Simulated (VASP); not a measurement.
# Cd4Se (P-3m1) in VASP: a series of runs

The runs below take Cd4Se through single point, with PBE.

Everything below comes from runs of VASP 6.6.1. Logs are shortened: lines on timing, memory, paths and dates and some standing lists are left out, and cuts for length are marked.

## (1) The cell of the first run

The structure is trigonal, space group P-3m1 (No. 164). The conventional cell has a = 4.194 Å, b = 4.194 Å, c = 8.479 Å, α = 90.00°, β = 90.00°, γ = 120.00°. Within 3.8 Å of Cd (site symmetry 3m) lie 3 Se at 2.90 Å and 4 Cd at 3.01 to 3.51 Å. Within 3.9 Å of Cd (site symmetry 3m) lie 7 Cd at 2.97 to 3.51 Å. Within 3.8 Å of Se (site symmetry -3m) lie 6 Cd at 2.90 Å.

## (2) Single point, PBE

INCAR reads:

```
ALGO = Normal
EDIFF = 1E-7
ENCUT = 520
GGA = PE
ISIF = 2
ISMEAR = 0
LASPH = True
LCHARG = False
LREAL = False
LWAVE = False
NBANDS = 35
NELM = 80
PREC = Accurate
SIGMA = 0.1
```

KPOINTS reads:

```
k-points
0
Gamma
  12 12 4
```

POSCAR reads:

```
Cd4Se
1.0
    4.1940485666      0.0000000000      0.0000000000
   -2.0970242833      3.6321526034      0.0000000000
    0.0000000000      0.0000000000      8.4790813827
Cd Se
4 1
Direct
    0.3333333333      0.6666666667      0.1877492831
    0.6666666667      0.3333333333      0.8122507169
    0.6666666667      0.3333333333      0.3982507351
    0.3333333333      0.6666666667      0.6017492649
    0.0000000000      0.0000000000      0.0000000000
```

Potentials or basis: VASP PAW PBE potentials, release 64 (Cd, Se).

Launch:

```sh
$ cat potpaw_PBE.64/Cd/POTCAR potpaw_PBE.64/Se/POTCAR > POTCAR
$ mpirun -np 1 vasp_std > vasp.out
```

OUTCAR:

```text
EDIFF = 1E-7
   ENCUT = 520
   GGA = PE
   ISIF = 2
   ISMEAR = 0
   LASPH = True
   LREAL = False
   NELM = 80
   PREC = Accurate

 ion  position               nearest neighbor table
   1  0.333  0.667  0.188-   5 2.90   5 2.90   5 2.90   3 3.01   3 3.01   3 3.01   4 3.51
   2  0.667  0.333  0.812-   5 2.90   5 2.90   5 2.90   4 3.01   4 3.01   4 3.01   3 3.51
   3  0.667  0.333  0.398-   4 2.97   4 2.97   4 2.97   1 3.01   1 3.01   1 3.01   2 3.51
   4  0.333  0.667  0.602-   3 2.97   3 2.97   3 2.97   2 3.01   2 3.01   2 3.01   1 3.51
   5  0.000  0.000  0.000-   1 2.90   2 2.90   2 2.90   1 2.90   2 2.90   1 2.90

  LATTYP: Found a hexagonal cell.
 ALAT       =     4.1940485666
 C/A-ratio  =     2.0216936566

  Lattice vectors:

 A1 = (   4.1940485666,   0.0000000000,   0.0000000000)
 A2 = (  -2.0970242833,   3.6321526034,   0.0000000000)
 A3 = (   0.0000000000,   0.0000000000,   8.4790813827)

Analysis of symmetry for initial positions (statically):
=====================================================================
 Subroutine PRICEL returns:
 Original cell was already a primitive cell.

 Routine SETGRP: Setting up the symmetry group for a
 hexagonal supercell.

 Subroutine GETGRP returns: Found 12 space group operations
 (whereof 12 operations were pure point group operations)
 out of a pool of 24 trial point group operations.

The static configuration has the point symmetry D_3d.

Analysis of symmetry for dynamics (positions and initial velocities):
=====================================================================
 Subroutine PRICEL returns:
 Original cell was already a primitive cell.

 Routine SETGRP: Setting up the symmetry group for a
 hexagonal supercell.

 Subroutine GETGRP returns: Found 12 space group operations
 (whereof 12 operations were pure point group operations)
 out of a pool of 24 trial point group operations.

The dynamic configuration has the point symmetry D_3d.

 Subroutine INISYM returns: Found 12 space group operations
 (whereof 12 operations are pure point group operations),
 and found     1 'primitive' translations

----------------------------------------------------------------------------------------

                                     Primitive cell

  volume of cell :     129.1654

  direct lattice vectors                    reciprocal lattice vectors
     4.194048567  0.000000000  0.000000000     0.238433100  0.137659414  0.000000000
    -2.097024283  3.632152603  0.000000000     0.000000000  0.275318829  0.000000000
     0.000000000  0.000000000  8.479081383     0.000000000  0.000000000  0.117937304

  length of vectors
     4.194048567  4.194048567  8.479081383     0.275318829  0.275318829  0.117937304

  position of ions in fractional coordinates (direct lattice)
     0.333333333  0.666666667  0.187749283
     0.666666667  0.333333333  0.812250717
     0.666666667  0.333333333  0.398250735
     0.333333333  0.666666667  0.601749265
     0.000000000  0.000000000  0.000000000

  ion indices of the primitive-cell ions
   primitive index   ion index
                 1           1
                 2           2
                 3           3
                 4           4
                 5           5

----------------------------------------------------------------------------------------

 KPOINTS: k-points

Automatic generation of k-mesh.
 Grid dimensions read from file:
 generate k-points for:   12   12    4

 Generating k-lattice:

  Cartesian coordinates                     Fractional coordinates (reciprocal lattice)
     0.019869425  0.011471618  0.000000000     0.083333333  0.000000000  0.000000000
     0.000000000  0.022943236  0.000000000     0.000000000  0.083333333  0.000000000
     0.000000000  0.000000000  0.029484326     0.000000000  0.000000000  0.250000000

  Length of vectors
     0.022943236  0.022943236  0.029484326

  Shift w.r.t. Gamma in fractional coordinates (k-lattice)
     0.000000000  0.000000000  0.000000000

 Subroutine IBZKPT returns following result:
 ===========================================

 Found     69 irreducible k-points:

 Following reciprocal coordinates:
            Coordinates               Weight
  0.000000  0.000000  0.000000      1.000000
  0.083333  0.000000  0.000000      6.000000
  0.166667  0.000000  0.000000      6.000000
  0.250000  0.000000  0.000000      6.000000
  0.333333  0.000000  0.000000      6.000000
  0.416667  0.000000  0.000000      6.000000
[... 16 lines left out ...]
  0.166667  0.000000  0.250000      6.000000
  0.000000  0.166667  0.250000      6.000000
 [... further k-points ...]
   k-points           NKPTS =     69   k-points in BZ     NKDIM =     69   number of bands    NBANDS=     35
   number of dos      NEDOS =    301   number of ions     NIONS =      5
   total plane-waves  NPLWV =  65536
   dimension x,y,z NGX =    32 NGY =   32 NGZ =   64
   dimension x,y,z NGXF=    64 NGYF=   64 NGZF=  128
   ions per type =               4   1
   NGX,Y,Z   is equivalent  to a cutoff of  12.68, 12.68, 12.55 a.u.
   NGXF,Y,Z  is equivalent  to a cutoff of  25.37, 25.37, 25.10 a.u.
 SYSTEM =  unknown system
   PREC   = accura    normal or accurate (medium, high low for compatibility)
   ISTART =      0    job   : 0-new  1-cont  2-samecut
   ICHARG =      2    charge: 1-file 2-atom 10-const
   ISPIN  =      1    spin polarized calculation?
   LNONCOLLINEAR =      F non collinear calculations
   LSORBIT =      F    spin-orbit coupling
   LASPH  =      T    aspherical Exc in radial PAW
   ENCUT  =  520.0 eV  38.22 Ry    6.18 a.u.   7.80  7.80 15.77*2*pi/ulx,y,z
   NELM   =     80;   NELMIN=  2; NELMDL= -5     # of ELM steps
   EDIFF  = 0.1E-06   stopping-criterion for ELM
   LREAL  =      F    real-space projection
   EDIFFG = 0.1E-05   stopping-criterion for IOM
   NSW    =      0    number of steps for IOM
   IBRION =     -1    ionic relax: 0-MD 1-quasi-New 2-CG
   NFREE  =      0    steps in history (QN), initial steepest desc. (CG)
   ISIF   =      2    stress and relaxation
   ISYM   =      2    0-nonsym 1-usesym 2-fastsym
   POTIM  = 0.5000    time-step for ionic-motion
   TEBEG  =    0.0;   TEEND  =   0.0 temperature during run
   PSTRESS=    0.0 pullay stress
   NELECT =      54.0000    total number of electrons
   NUPDOWN=      -1.0000    fix difference up-down
   EMIN   =  10.00;   EMAX   =-10.00  energy-range for DOS
   EFERMI =   0.00;   METHOD = LEGACY
   ISMEAR =     0;   SIGMA  =   0.10  broadening in eV -4-tet -1-fermi 0-gaus
   EFERMI_NEDOS =   21; number of points for ismear=-14 and -15
   IALGO  =     38    algorithm
   IMIX   =      4    mixing-type and parameters
     AMIX     =   0.40;   BMIX     =  1.00
     AMIX_MAG =   1.60;   BMIX_MAG =  1.00
  volume/ion in A,a.u.               =      25.83       174.33
  Fermi-wavevector in a.u.,A,eV,Ry     =   1.224120  2.313251 20.387917  1.498470
  Thomas-Fermi vector in A             =   2.359206
   LORBIT       =      0    0 simple, 1 ext, 2 COOP (PROOUT), +10 PAW based schemes
   GGA     = PE    functional components
   LHFCALC =     F    Hartree Fock is set to
   AEXX    =    0.0000 exact exchange contribution
   IVDW    =     0    specifies the selected vdW correction
   LEPSILON=     F    determine dielectric tensor
   LRPA    =     F    only Hartree local field effects (RPA)
 non-spin polarized calculation
 Gauss-broadening in eV      SIGMA  =   0.10
  energy-cutoff  :      520.00
  volume of cell :      129.17
 maximum number of plane-waves:      3524
   NGX = 15   NGY = 15   NGZ = 31

 number of electron      54.0000028 magnetization

 Free energy of the ion-electron system (eV)
  ---------------------------------------------------
  ext. energy  EPLUGINS =         0.00000000
  ---------------------------------------------------
  free energy    TOTEN  =        -6.97638862 eV

  energy without entropy =       -6.96998644  energy(sigma->0) =       -6.97318753

 E-fermi :   2.1458     XC(G=0):  -9.8388

 val. band max:        2.1412376369   @ k =   0.2500   0.2500   0.5000
 cond. band min:       2.2161776334   @ k =   0.0000   0.0000   0.2500
 fundamental gap:      0.0749399965
 Fermi energy:         2.1457599216

 k-point     1 :       0.0000    0.0000    0.0000
  band No.  band energies     occupation
      1     -11.2662      2.00000
      2      -7.2085      2.00000
      3      -7.2085      2.00000
      4      -7.1807      2.00000
      5      -7.1807      2.00000
      6      -7.1586      2.00000
[... 27 lines left out ...]
     34       8.4688      0.00000
     35       8.4688      0.00000

 k-point     2 :       0.0833    0.0000    0.0000
  band No.  band energies     occupation
      1     -11.2441      2.00000
      2      -7.1963      2.00000
      3      -7.1913      2.00000
      4      -7.1776      2.00000
      5      -7.1723      2.00000
      6      -7.1456      2.00000
[... 27 lines left out ...]
     34       7.9848      0.00000
     35       8.5096      0.00000

 k-point     3 :       0.1667    0.0000    0.0000
  band No.  band energies     occupation
      1     -11.1828      2.00000
      2      -7.1635      2.00000
      3      -7.1621      2.00000
      4      -7.1539      2.00000
      5      -7.1494      2.00000
      6      -7.1061      2.00000
[... 27 lines left out ...]
     34       7.8979      0.00000
     35       8.2496      0.00000
[... 723 lines left out ...]
 k-point    23 :       0.1667    0.0000    0.2500
  band No.  band energies     occupation
      1     -11.1820      2.00000
      2      -7.1703      2.00000
      3      -7.1584      2.00000
      4      -7.1562      2.00000
      5      -7.1402      2.00000
      6      -7.0931      2.00000
[... 27 lines left out ...]
     34       7.9795      0.00000
     35       8.7655      0.00000

 k-point    24 :       0.0000    0.1667    0.2500
  band No.  band energies     occupation
      1     -11.1821      2.00000
      2      -7.1846      2.00000
      3      -7.1567      2.00000
      4      -7.1556      2.00000
      5      -7.1431      2.00000
      6      -7.1085      2.00000
[... 27 lines left out ...]
     34       8.0843      0.00000
     35       8.4257      0.00000

 [... further k-points ...]

------------------------ aborting loop because EDIFF is reached ----------------------------------------

  FORCE on cell =-STRESS in cart. coord.  units (eV):
  Direction    XX          YY          ZZ          XY          YZ          ZX
  --------------------------------------------------------------------------------------
  -------------------------------------------------------------------------------------
  Total        0.1828151      0.1828151      0.1668081     -0.0000000      0.0000000      0.0000000
  in kB        2.2676514      2.2676514      2.0690990     -0.0000000      0.0000000      0.0000000
  external PRESSURE =       2.2014673 kB  Pullay stress =       0.0000000 kB

 VOLUME and BASIS-vectors are now :
 -----------------------------------------------------------------------------
  energy-cutoff  :      520.00
  volume of cell :      129.17
      direct lattice vectors                 reciprocal lattice vectors
     4.194048567  0.000000000  0.000000000     0.238433100  0.137659414  0.000000000
    -2.097024283  3.632152603  0.000000000     0.000000000  0.275318829  0.000000000
     0.000000000  0.000000000  8.479081383     0.000000000  0.000000000  0.117937304

 POSITION                                       TOTAL-FORCE (eV/Angst)
 -----------------------------------------------------------------------------------
     -0.00000      2.42144      1.59194        -0.000000      0.000000      0.000632
      2.09702      1.21072      6.88714         0.000000     -0.000000     -0.000632
      2.09702      1.21072      3.37680         0.000000     -0.000000     -0.000674
     -0.00000      2.42144      5.10228         0.000000      0.000000      0.000674
      0.00000      0.00000      0.00000        -0.000000      0.000000      0.000000
 -----------------------------------------------------------------------------------
    total drift:                               -0.000000      0.000000      0.000000

  FREE ENERGIE OF THE ION-ELECTRON SYSTEM (eV)
  ---------------------------------------------------
  free  energy   TOTEN  =        -6.9763886166 eV

  energy  without entropy=       -6.9699864372  energy(sigma->0) =       -6.97318753
```

Wall time 3.4 min (1 thread of Intel Xeon Platinum 8259CL at 2.50GHz (Skylake/Cascade Lake), shared host); peak memory 0.41 GiB.

Results:

| Item | Value |
| --- | --- |
| Free energy | -6.9764 eV |
| Pressure | 0.2 GPa |
| Band gap on the k mesh | zero (bands 27 and 28 overlap by 2.87 eV) |

## (3) Single point, PBE

This run uses another cell than the first one, of 23.53 Å³/atom.

INCAR reads:

```
ALGO = Normal
EDIFF = 1E-6
ENCUT = 500
GGA = PE
GGA_COMPAT = F
ISIF = 2
ISMEAR = 0
LASPH = T
LCHARG = F
LREAL = F
LWAVE = F
NBANDS = 35
NELM = 120
PREC = Accurate
SIGMA = 0.2
```

KPOINTS reads:

```
k-points
0
Gamma
  5 5 2
```

POSCAR reads:

```
Cd4Se
1.0
    3.3112494479      0.0000000000      0.0000000000
   -1.6556247239      2.8676261401      0.0000000000
    0.0000000000      0.0000000000     12.3908459448
Cd Se
4 1
Direct
    0.3333333333      0.6666666667      0.5947528825
    0.6666666667      0.3333333333      0.4052471175
    0.0000000000      0.0000000000      0.7793676926
    0.0000000000      0.0000000000      0.2206323074
    0.0000000000      0.0000000000      0.0000000000
```

Potentials or basis: VASP PAW PBE potentials, release 64 (Cd, Se).

Launch:

```sh
$ cat potpaw_PBE.64/Cd/POTCAR potpaw_PBE.64/Se/POTCAR > POTCAR
$ mpirun -np 1 vasp_std > vasp.out
```

It took 46 s on 1 thread of Intel Xeon 8481C, shared host; peak memory 0.22 GiB.

It converged, with:

* Free energy: -6.3290 eV
* Pressure: 0.1 GPa
* Largest force: 0.016 eV/Å
* Band gap on the k mesh: zero (bands 27 and 28 overlap by 1.97 eV)

Forces in eV/Å, atoms in the order of the input:
```
Cd   0.000  0.000 -0.007
Cd   0.000  0.000  0.007
Cd   0.000  0.000  0.016
Cd   0.000  0.000 -0.016
Se   0.000  0.000  0.000
```

Stress tensor (GPa, compression positive):
```
-0.10  0.00  0.00
 0.00 -0.10  0.00
 0.00  0.00  0.64
```

Levels at points of the mesh, in eV from the Fermi level:
```csv
k point,band 23,band 24,band 25,band 26,band 27,band 28,band 29,band 30,band 31,band 32
"(0.00, 0.00, 0.00)",-7.19,-4.55,-4.44,0.65,1.04,1.54,1.54,6.87,8.13,9.45
"(0.00, 0.00, 0.50)",-6.71,-5.88,-2.64,-1.51,1.54,1.54,3.36,4.99,8.30,10.72
```

Caveat: the k points lie up to 0.44 Å⁻¹ apart, too coarse for converged energies and pressures of a metal.

The gap in the log of VASP goes by the Fermi energy; the results here count the filled bands.